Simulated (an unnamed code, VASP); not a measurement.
Two plane-wave programs on Sb3Pb

File INCAR:

```
SYSTEM = Sb3Pb
PREC = Accurate
ENCUT = 500
EDIFF = 1E-7
ISMEAR = 0
SIGMA = 0.1
LREAL = .False.
LASPH = .True.
NELM = 120
ALGO = Normal
ISIF = 3
LWAVE = .False.
LCHARG = .False.
GGA = PE
IBRION = 2
NSW = 100
EDIFFG = -0.01
GGA_COMPAT = .False.
NELMIN = 4
```

Contents of KPOINTS:

```
Automatic mesh
0
Gamma
  6 6 6
  0 0 0
```

The input POSCAR:

```
Sb3Pb
1.0
    6.7711335426      0.0000000000      0.0000000000
   -3.3855667713      5.8639736603      0.0000000000
    0.0000000000      0.0000000000      5.8422900000
Sb Pb
6 2
Direct
    0.3226960000      0.1613480000      0.7500000000
    0.8386520000      0.1613480000      0.7500000000
    0.8386520000      0.6773040000      0.7500000000
    0.6773040000      0.8386520000      0.2500000000
    0.1613480000      0.8386520000      0.2500000000
    0.1613480000      0.3226960000      0.2500000000
    0.6666666700      0.3333333300      0.2500000000
    0.3333333300      0.6666666700      0.7500000000
```

Input for the unnamed code:

```yaml
crystal:
  lattice:
    - [6.7711335426, 0.0, 0.0]
    - [-3.3855667713, 5.8639736603, 0.0]
    - [0.0, 0.0, 5.84229]
  atoms:
    - { symbol: Sb, position: [0.322696, 0.161348, 0.75] }
    - { symbol: Sb, position: [0.838652, 0.161348, 0.75] }
    - { symbol: Sb, position: [0.838652, 0.677304, 0.75] }
    - { symbol: Sb, position: [0.677304, 0.838652, 0.25] }
    - { symbol: Sb, position: [0.161348, 0.838652, 0.25] }
    - { symbol: Sb, position: [0.161348, 0.322696, 0.25] }
    - { symbol: Pb, position: [0.66666667, 0.33333333, 0.25] }
    - { symbol: Pb, position: [0.33333333, 0.66666667, 0.75] }
basis:
  ecutwfc: 420
kpoints:
  mp_grid: { grid: [6, 6, 6] }
hamiltonian:
  xc: pbe
scf:
  occupations: { method: gaussian, width: 0.1 }
output:
  forces: true
  stress: true
  eigenvalues: true
relax:
  adjacent_minimum: "off"
  f_tol: 0.01
  max_steps: 80
  cell: { stress_tol: 0.05 }
```

Alike in both runs: task relaxation of cell and atoms; functional PBE; k mesh 6 × 6 × 6; occupations gaussian, width 0.1 eV; no spin polarisation.

|  | VASP | unnamed code |
| --- | --- | --- |
| version | VASP 6.6.1 | unnamed code |
| potentials or method | VASP PAW PBE potentials, release 64 (Sb, Pb_d) | scalar-relativistic, plane waves, PAW |
| plane-wave cutoff (eV) | 500 | 420 |
| valence electrons in the cell | 58 | 118 |

```tsv
	VASP	unnamed code	unnamed code less VASP
gap on the k mesh at the Fermi level, each at its own relaxed structure (eV)	none	none	-
relaxed volume (Å³/atom)	28.83	28.89	+0.058
relaxed length of the cell vector where the two differ most in proportion (Å)	6.764	6.770	+0.0057
```

A gap of «none» marks a metal or a gap that the smearing closes. VASP's potentials hold 58 valence electrons a cell and the unnamed code's 118, so a difference there can come from the potentials and not from the codes.

Spin-orbit coupling is off throughout.

Cost of the runs:

- unnamed code: 134 s of wall time on 1 thread of an Arm Neoverse V1, started by `dft run input.yaml --threads 1 --pin off --max-ram 2560MiB --backend cpu --events-out ev --progress --plain --runs-dir out`.

Each time is that of a single run on a host shared with other jobs, which can slow it. The unnamed code's time covers its whole relaxation, of 4 steps. The unnamed code was a development build.
